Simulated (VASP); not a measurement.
Runs of VASP 6.6.1 on C. The cells are those of the table. 

```tsv
cell	gap on the mesh (eV)	pressure (GPa)	largest force (eV/Å)
a = 2.459, b = 3.891, c = 10.521 Å, angles 96.5, 86.7, 108.3°, 10 atoms	none	-2.7	5.84
a = 2.459, b = 3.891, c = 10.514 Å, angles 87.3, 85.5, 108.3°, 10 atoms	-	-1.2	5.95
a = 2.459, b = 3.891, c = 10.471 Å, angles 88.0, 93.4, 108.3°, 10 atoms	none	-2.3	1.26
a = 2.459, b = 3.891, c = 10.614 Å, angles 99.9, 85.6, 108.3°, 10 atoms	-	1.3	7.59
a = 2.459, b = 3.891, c = 10.455 Å, angles 89.4, 88.9, 108.3°, 10 atoms	none	(a)	1.66
a = 2.459, b = 3.891, c = 10.708 Å, angles 101.3, 81.2, 108.3°, 10 atoms	-	1.3	7.60
```

Alike in all rows: task single point; level PBEsol; potentials or basis VASP PAW PBE potentials, release 64 (C); no spin polarisation; k mesh 11 × 7 × 3; cutoff (eV) 520; smearing gaussian 0.05 eV.

Estimate the missing entries.

(a) -1.5.

Caveats: the PAW data sets were made with another functional, which shifts forces and pressure a little; this functional lacks dispersion, which binds layers or chains, so the pressure and a relaxed spacing across them are unreliable (at least some runs); the stress differs along the axes, from -17 to 11 GPa (at least some runs); the stress differs along the axes, from -7 to 9 GPa (at least some runs); the stress differs along the axes, from -7 to 2 GPa (at least some runs); the stress differs along the axes, from -15 to 19 GPa (at least some runs); the stress differs along the axes, from -4 to 2 GPa (at least some runs).

A gap of «none» marks levels without a gap at the run's occupations.

Timing: 6 timed runs behind this (PBEsol single point; inputs of 10 atoms) needed 2.5 to 7.4 min of wall time each (median 3.4 min), on one MPI rank of Intel Xeon 6975P-C (Granite Rapids) or virtual AMD Turin. Launch command: `mpirun -np 1 vasp_std > vasp.out`. The hosts were shared, so the times are rough.
